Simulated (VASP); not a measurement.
# CmTe (P6_3mc) in VASP: single point with PBE+U

Aim: the single point of CmTe with PBE+U.

Program: VASP 6.6.1. These are calculated values, not measurements. Logs are shortened: lines on timing, memory, paths and dates and some standing lists are left out, and cuts for length are marked.

## Step 1: The cell of the first run

Symmetry: P6_3mc, No. 186, hexagonal system. The conventional cell has a = 4.965 Å, b = 4.965 Å, c = 8.131 Å, α = 90.00°, β = 90.00°, γ = 120.00°. Within 4.0 Å of Cm (site symmetry 3m) lie 4 Te at 3.04 to 3.05 Å. Within 4.0 Å of Te (site symmetry 3m) lie 4 Cm at 3.04 to 3.05 Å.

## Step 2: Single point, PBE+U, collinear spin

Input file INCAR:

```
PREC     = Accurate       # precision mode
ENCUT    = 520            # plane-wave cutoff, eV
EDIFF    = 1E-6           # SCF threshold, eV
ISMEAR   = 0              # smearing method
SIGMA    = 0.05           # smearing width, eV
LREAL    = F              # projectors in reciprocal space
LASPH    = T              # aspherical terms in the spheres
NELM     = 150            # most SCF steps
ALGO     = Normal         # electronic algorithm
ISIF     = 2              # what is computed and relaxed
LWAVE    = F              # write WAVECAR
LCHARG   = F              # write CHGCAR
ISPIN    = 2              # spin polarisation
MAGMOM   = 7 7 0 0        # initial moments
LORBIT   = 11             # projections on sites
LMAXMIX  = 6              # l up to which the mixer works
LDAU     = T              # DFT+U
LDAUTYPE = 2            
LDAUL    = 3 -1           # shell
LDAUU    = 4 0            # U, eV
LDAUJ    = 0 0          
LDAUPRINT= 1            
GGA      = PE             # functional
NBANDS   = 36             # bands
```

Input file KPOINTS:

```
regular mesh
0
Gamma
  4 4 4
```

Input file POSCAR:

```
CmTe
1.0
    4.9645492008      0.0000000000      0.0000000000
   -2.4822746005      4.2994257262      0.0000000000
    0.0000000000      0.0000000000      8.1307853563
Cm Te
2 2
Direct
    0.6666666667      0.3333333333      0.0000000000
    0.3333333333      0.6666666667      0.5000000000
    0.6666666667      0.3333333333      0.6252000000
    0.3333333333      0.6666666667      0.1252000000
```

Potentials or basis: VASP PAW PBE potentials, release 64 (Cm, Te).

On the command line:

```bash
> cat potpaw_PBE.64/Cm/POTCAR potpaw_PBE.64/Te/POTCAR > POTCAR
> mpirun -np 1 vasp_std > vasp.out
```

OUTCAR:

```text
PREC = Accurate
   ENCUT = 520
   EDIFF = 1E-6
   ISMEAR = 0
   LREAL = F
   LASPH = T
   NELM = 150
   ISIF = 2
   ISPIN = 2
   LORBIT = 11
   GGA = PE

 ion  position               nearest neighbor table
   1  0.667  0.333  0.000-   4 3.04   4 3.04   4 3.04   3 3.05
   2  0.333  0.667  0.500-   3 3.04   3 3.04   3 3.04   4 3.05
   3  0.667  0.333  0.625-   2 3.04   2 3.04   2 3.04   1 3.05
   4  0.333  0.667  0.125-   1 3.04   1 3.04   1 3.04   2 3.05

  LATTYP: Found a hexagonal cell.
 ALAT       =     4.9645492008
 C/A-ratio  =     1.6377691161

  Lattice vectors:

 A1 = (   4.9645492008,   0.0000000000,   0.0000000000)
 A2 = (  -2.4822746005,   4.2994257262,   0.0000000000)
 A3 = (   0.0000000000,   0.0000000000,   8.1307853563)

Analysis of symmetry for initial positions (statically):
=====================================================================
 Subroutine PRICEL returns:
 Original cell was already a primitive cell.

 Routine SETGRP: Setting up the symmetry group for a
 hexagonal supercell.

 Subroutine GETGRP returns: Found 12 space group operations
 (whereof  6 operations were pure point group operations)
 out of a pool of 24 trial point group operations.

The static configuration has the point symmetry C_3v.
 The point group associated with its full space group is C_6v.

Analysis of symmetry for dynamics (positions and initial velocities):
=====================================================================
 Subroutine PRICEL returns:
 Original cell was already a primitive cell.

 Routine SETGRP: Setting up the symmetry group for a
 hexagonal supercell.

 Subroutine GETGRP returns: Found 12 space group operations
 (whereof  6 operations were pure point group operations)
 out of a pool of 24 trial point group operations.

The dynamic configuration has the point symmetry C_3v.
 The point group associated with its full space group is C_6v.

Analysis of structural, dynamic, and magnetic symmetry:
=====================================================================
 Subroutine PRICEL returns:
 Original cell was already a primitive cell.

 Routine SETGRP: Setting up the symmetry group for a
 hexagonal supercell.

 Subroutine GETGRP returns: Found 12 space group operations
 (whereof  6 operations were pure point group operations)
 out of a pool of 24 trial point group operations.

The overall configuration has the point symmetry C_3v.
 The point group associated with its full space group is C_6v.

 Subroutine INISYM returns: Found 12 space group operations
 (whereof  6 operations are pure point group operations),
 and found     1 'primitive' translations

----------------------------------------------------------------------------------------

[... 161 lines left out ...]
  o =  0.9908  v = -0.0000  0.3274  0.6711 -0.0000  0.4968  0.4422 -0.0000  0.0000  0.0000  0.0000  0.0000  0.0000  0.0000  0.0000      0.0000  0.0000  0.0000  0.0000  0.0000  0.0000  0.0000  0.0000  0.0000  0.0000  0.0000  0.0000  0.0000  0.0000
  o =  0.9908  v = -0.0000  0.4422 -0.4968 -0.0000  0.6711 -0.3274  0.0000  0.0000  0.0000  0.0000  0.0000  0.0000  0.0000  0.0000      0.0000  0.0000  0.0000  0.0000  0.0000  0.0000  0.0000  0.0000  0.0000  0.0000  0.0000  0.0000  0.0000  0.0000
  o =  0.9915  v =  0.7486 -0.0000 -0.0000  0.6631  0.0000  0.0000 -0.0000  0.0000  0.0000  0.0000  0.0000  0.0000  0.0000  0.0000      0.0000  0.0000  0.0000  0.0000  0.0000  0.0000  0.0000  0.0000  0.0000  0.0000  0.0000  0.0000  0.0000  0.0000
  o =  0.9917  v = -0.0000 -0.4968  0.4422 -0.0000  0.3274 -0.6711 -0.0000  0.0000  0.0000  0.0000  0.0000  0.0000  0.0000  0.0000      0.0000  0.0000  0.0000  0.0000  0.0000  0.0000  0.0000  0.0000  0.0000  0.0000  0.0000  0.0000  0.0000  0.0000
  o =  0.9917  v =  0.0000  0.6711  0.3274  0.0000 -0.4422 -0.4968 -0.0000  0.0000  0.0000  0.0000  0.0000  0.0000  0.0000  0.0000      0.0000  0.0000  0.0000  0.0000  0.0000  0.0000  0.0000  0.0000  0.0000  0.0000  0.0000  0.0000  0.0000  0.0000

atom =   2  type =  1  l = 3

 onsite density matrix

spin component  1

  0.9908 -0.0000 -0.0000 -0.0008  0.0000  0.0000 -0.0000
 -0.0000  0.9914  0.0000  0.0000  0.0004 -0.0000 -0.0000
 -0.0000  0.0000  0.9911  0.0000 -0.0000  0.0004 -0.0000
 -0.0008  0.0000  0.0000  0.9906 -0.0000 -0.0000  0.0000
  0.0000  0.0004 -0.0000 -0.0000  0.9911 -0.0000 -0.0000
  0.0000 -0.0000  0.0004 -0.0000 -0.0000  0.9914 -0.0000
 -0.0000 -0.0000 -0.0000  0.0000 -0.0000 -0.0000  0.9906

spin component  2

  0.0071  0.0000 -0.0000  0.0025  0.0000 -0.0000 -0.0000
  0.0000  0.0048  0.0000  0.0000  0.0002 -0.0000 -0.0000
 -0.0000  0.0000  0.0043 -0.0000 -0.0000  0.0002 -0.0000
  0.0025  0.0000 -0.0000  0.0075  0.0000 -0.0000 -0.0000
  0.0000  0.0002 -0.0000  0.0000  0.0043 -0.0000 -0.0000
 -0.0000 -0.0000  0.0002 -0.0000 -0.0000  0.0048 -0.0000
 -0.0000 -0.0000 -0.0000 -0.0000 -0.0000 -0.0000  0.0044

 occupancies and eigenvectors

  o =  0.0042  v =  0.0000  0.0000  0.0000  0.0000  0.0000  0.0000  0.0000 -0.0000 -0.1814  0.7655  0.0000  0.5666 -0.2451  0.0000      0.0000  0.0000  0.0000  0.0000  0.0000  0.0000  0.0000  0.0000  0.0000  0.0000  0.0000  0.0000  0.0000  0.0000
  o =  0.0042  v =  0.0000  0.0000  0.0000  0.0000  0.0000  0.0000  0.0000  0.0000  0.2451  0.5666 -0.0000 -0.7655 -0.1814  0.0000      0.0000  0.0000  0.0000  0.0000  0.0000  0.0000  0.0000  0.0000  0.0000  0.0000  0.0000  0.0000  0.0000  0.0000
  o =  0.0044  v =  0.0000  0.0000  0.0000  0.0000  0.0000  0.0000  0.0000 -0.0000 -0.0000  0.0000  0.0000  0.0000 -0.0000 -1.0000      0.0000  0.0000  0.0000  0.0000  0.0000  0.0000  0.0000  0.0000  0.0000  0.0000  0.0000  0.0000  0.0000  0.0000
  o =  0.0048  v =  0.0000  0.0000  0.0000  0.0000  0.0000  0.0000  0.0000 -0.7391 -0.0000  0.0000  0.6736 -0.0000  0.0000  0.0000      0.0000  0.0000  0.0000  0.0000  0.0000  0.0000  0.0000  0.0000  0.0000  0.0000  0.0000  0.0000  0.0000  0.0000
  o =  0.0049  v =  0.0000  0.0000  0.0000  0.0000  0.0000  0.0000  0.0000  0.0000 -0.5640 -0.2457 -0.0000 -0.1806 -0.7674  0.0000      0.0000  0.0000  0.0000  0.0000  0.0000  0.0000  0.0000  0.0000  0.0000  0.0000  0.0000  0.0000  0.0000  0.0000
  o =  0.0049  v =  0.0000  0.0000  0.0000  0.0000  0.0000  0.0000  0.0000 -0.0000  0.7674 -0.1806  0.0000  0.2457 -0.5640  0.0000      0.0000  0.0000  0.0000  0.0000  0.0000  0.0000  0.0000  0.0000  0.0000  0.0000  0.0000  0.0000  0.0000  0.0000
  o =  0.0099  v =  0.0000  0.0000  0.0000  0.0000  0.0000  0.0000  0.0000 -0.6736 -0.0000  0.0000 -0.7391 -0.0000  0.0000  0.0000      0.0000  0.0000  0.0000  0.0000  0.0000  0.0000  0.0000  0.0000  0.0000  0.0000  0.0000  0.0000  0.0000  0.0000
  o =  0.9899  v = -0.6631  0.0000 -0.0000 -0.7486  0.0000 -0.0000  0.0000  0.0000  0.0000  0.0000  0.0000  0.0000  0.0000  0.0000      0.0000  0.0000  0.0000  0.0000  0.0000  0.0000  0.0000  0.0000  0.0000  0.0000  0.0000  0.0000  0.0000  0.0000
  o =  0.9906  v =  0.0000 -0.0000  0.0000  0.0000  0.0000 -0.0000  1.0000  0.0000  0.0000  0.0000  0.0000  0.0000  0.0000  0.0000      0.0000  0.0000  0.0000  0.0000  0.0000  0.0000  0.0000  0.0000  0.0000  0.0000  0.0000  0.0000  0.0000  0.0000
  o =  0.9908  v = -0.0000 -0.3274  0.6711  0.0000  0.4968 -0.4422 -0.0000  0.0000  0.0000  0.0000  0.0000  0.0000  0.0000  0.0000      0.0000  0.0000  0.0000  0.0000  0.0000  0.0000  0.0000  0.0000  0.0000  0.0000  0.0000  0.0000  0.0000  0.0000
  o =  0.9908  v = -0.0000 -0.4422 -0.4968  0.0000  0.6711  0.3274  0.0000  0.0000  0.0000  0.0000  0.0000  0.0000  0.0000  0.0000      0.0000  0.0000  0.0000  0.0000  0.0000  0.0000  0.0000  0.0000  0.0000  0.0000  0.0000  0.0000  0.0000  0.0000
  o =  0.9915  v =  0.7486  0.0000 -0.0000 -0.6631  0.0000 -0.0000 -0.0000  0.0000  0.0000  0.0000  0.0000  0.0000  0.0000  0.0000      0.0000  0.0000  0.0000  0.0000  0.0000  0.0000  0.0000  0.0000  0.0000  0.0000  0.0000  0.0000  0.0000  0.0000
  o =  0.9917  v = -0.0000  0.4968  0.4422  0.0000  0.3274  0.6711 -0.0000  0.0000  0.0000  0.0000  0.0000  0.0000  0.0000  0.0000      0.0000  0.0000  0.0000  0.0000  0.0000  0.0000  0.0000  0.0000  0.0000  0.0000  0.0000  0.0000  0.0000  0.0000
  o =  0.9917  v =  0.0000 -0.6711  0.3274 -0.0000 -0.4422  0.4968 -0.0000  0.0000  0.0000  0.0000  0.0000  0.0000  0.0000  0.0000      0.0000  0.0000  0.0000  0.0000  0.0000  0.0000  0.0000  0.0000  0.0000  0.0000  0.0000  0.0000  0.0000  0.0000

 number of electron      48.0000001 magnetization      15.9711664

 Free energy of the ion-electron system (eV)
  ---------------------------------------------------
  ext. energy  EPLUGINS =         0.00000000
  ---------------------------------------------------
  free energy    TOTEN  =       -43.65862667 eV

  energy without entropy =      -43.65356265  energy(sigma->0) =      -43.65609466

 E-fermi :   5.9387     XC(G=0):  -8.3728

 val. band max:        5.9290446415   @ k =   0.5000  -0.0000   0.2500
 cond. band min:       5.9647850373   @ k =   0.2500  -0.0000   0.2500
 fundamental gap:      0.0357403959
 Fermi energy:         5.9387337431

 spin component 1

 k-point     1 :       0.0000    0.0000    0.0000
  band No.  band energies     occupation
      1     -47.8176      1.00000
      2     -47.8172      1.00000
      3     -17.6554      1.00000
      4     -17.6021      1.00000
      5     -17.6021      1.00000
      6     -17.5937      1.00000
[... 457 lines left out ...]
     35       6.7782      0.00000
     36       6.7782      0.00000
 Fermi energy:         5.9387337431

 spin component 2

 k-point     1 :       0.0000    0.0000    0.0000
  band No.  band energies     occupation
      1     -43.9035      1.00000
      2     -43.9029      1.00000
      3     -14.7318      1.00000
      4     -14.6421      1.00000
      5     -14.6421      1.00000
      6     -14.6291      1.00000
[... 457 lines left out ...]
     35       8.3105      0.00000
     36       8.3105      0.00000

------------------------ aborting loop because EDIFF is reached ----------------------------------------

  FORCE on cell =-STRESS in cart. coord.  units (eV):
  Direction    XX          YY          ZZ          XY          YZ          ZX
  --------------------------------------------------------------------------------------
  -------------------------------------------------------------------------------------
  Total        0.6142685      0.6142685      0.8660044     -0.0000000      0.0000000      0.0000000
  in kB        5.6708229      5.6708229      7.9948055     -0.0000000      0.0000000      0.0000000
  external PRESSURE =       6.4454838 kB  Pullay stress =       0.0000000 kB

 VOLUME and BASIS-vectors are now :
 -----------------------------------------------------------------------------
  energy-cutoff  :      520.00
  volume of cell :      173.55
      direct lattice vectors                 reciprocal lattice vectors
     4.964549201  0.000000000  0.000000000     0.201428158  0.116294601  0.000000000
    -2.482274600  4.299425726  0.000000000     0.000000000  0.232589202  0.000000000
     0.000000000  0.000000000  8.130785356     0.000000000  0.000000000  0.122989349

 POSITION                                       TOTAL-FORCE (eV/Angst)
 -----------------------------------------------------------------------------------
      2.48227      1.43314      0.00000        -0.000000      0.000000     -0.200786
     -0.00000      2.86628      4.06539         0.000000     -0.000000     -0.200786
      2.48227      1.43314      5.08337        -0.000000      0.000000      0.200786
     -0.00000      2.86628      1.01797        -0.000000      0.000000      0.200786
 -----------------------------------------------------------------------------------
    total drift:                                0.000000     -0.000000      0.000621

  FREE ENERGIE OF THE ION-ELECTRON SYSTEM (eV)
  ---------------------------------------------------
  free  energy   TOTEN  =       -43.6586266699 eV

  energy  without entropy=      -43.6535626468  energy(sigma->0) =      -43.65609466

 total charge

# of ion       s       p       d       f       tot
--------------------------------------------------
    1        2.170   6.210   0.775   6.958  16.113
    2        2.170   6.210   0.775   6.958  16.113
    3        1.343   2.124   0.033   0.000   3.500
    4        1.343   2.124   0.033   0.000   3.500
--------------------------------------------------
tot          7.027  16.668   1.614  13.917  39.225

 magnetization (x)

# of ion       s       p       d       f       tot
--------------------------------------------------
    1        0.048  -0.096   0.418   6.886   7.256
    2        0.048  -0.096   0.418   6.886   7.256
    3       -0.008  -0.095   0.028   0.000  -0.075
    4       -0.008  -0.095   0.028   0.000  -0.075
--------------------------------------------------
tot          0.080  -0.382   0.893  13.771  14.362
```

Wall time 5.9 min (1 thread of Intel Xeon Platinum 8375C at 2.90GHz (Ice Lake), shared host); peak memory 0.45 GiB.

Results:

```yaml
Free_energy: -43.6586 eV
Pressure: 0.6 GPa
Largest_force: 0.201 eV/Å
Band_gap_on_the_k_mesh: zero (filled and empty bands overlap)
Net_moment: 15.97 μB per cell
Site_moments: Cm +7.26; Te -0.07 μB
Valence_electrons_inside_the_program's_atomic_spheres: Cm 16.11; Te 3.50
```

Forces in eV/Å, atoms in the order of the input:
```
Cm   0.000  0.000 -0.201
Cm   0.000  0.000 -0.201
Te   0.000  0.000  0.201
Te   0.000  0.000  0.201
```

Levels at points of the mesh, in eV from the Fermi level:
Spin up:
```tsv
k point	band 28	band 29	band 30	band 31	band 32	band 33	band 34	band 35	band 36
(0.00, 0.00, 0.00)	-3.88	-3.67	-3.67	-0.91	-0.13	-0.13	0.07	0.87	0.87
(0.50, 0.00, 0.00)	-3.68	-3.65	-3.28	-0.88	-0.65	0.05	0.50	0.64	1.20
(0.00, 0.00, 0.50)	-3.80	-3.80	-3.80	0.44	0.44	0.44	0.44	0.51	0.51
(0.50, 0.00, 0.50)	-3.55	-3.48	-3.48	-0.37	-0.37	0.24	0.24	0.85	0.85
```
Spin down:
```tsv
k point	band 12	band 13	band 14	band 15	band 16	band 17	band 18	band 19	band 20	band 21
(0.00, 0.00, 0.00)	-3.67	-3.67	-3.64	-3.45	-3.45	-0.27	0.81	1.04	1.04	1.20
(0.50, 0.00, 0.00)	-4.40	-3.51	-3.50	-3.45	-3.15	0.29	0.41	0.97	0.98	1.23
(0.00, 0.00, 0.50)	-4.23	-3.57	-3.57	-3.57	-3.57	0.71	0.71	1.29	1.29	1.29
(0.50, 0.00, 0.50)	-4.70	-3.35	-3.35	-3.31	-3.31	0.61	0.61	1.06	1.06	1.29
```

Eigenvalues of the final occupation matrices:
```csv
site,spin,trace,eigenvalues
site 1 f,1,6.94,0.99 0.99 0.99 0.99 0.99 0.99 0.99
site 1 f,2,0.04,0.00 0.00 0.00 0.00 0.00 0.00 0.01
site 2 f,1,6.94,0.99 0.99 0.99 0.99 0.99 0.99 0.99
site 2 f,2,0.04,0.00 0.00 0.00 0.00 0.00 0.00 0.01
```

Caveat: the k points lie up to 0.37 Å⁻¹ apart, too coarse for converged energies and pressures of a metal; the magnetic or orbital state may not be the lowest; spin-orbit coupling is left out, which moves the levels of the heavy elements; the U is typed as a test and isn't derived for this compound.

The gap in the log of VASP goes by the Fermi energy; the results here count the filled bands.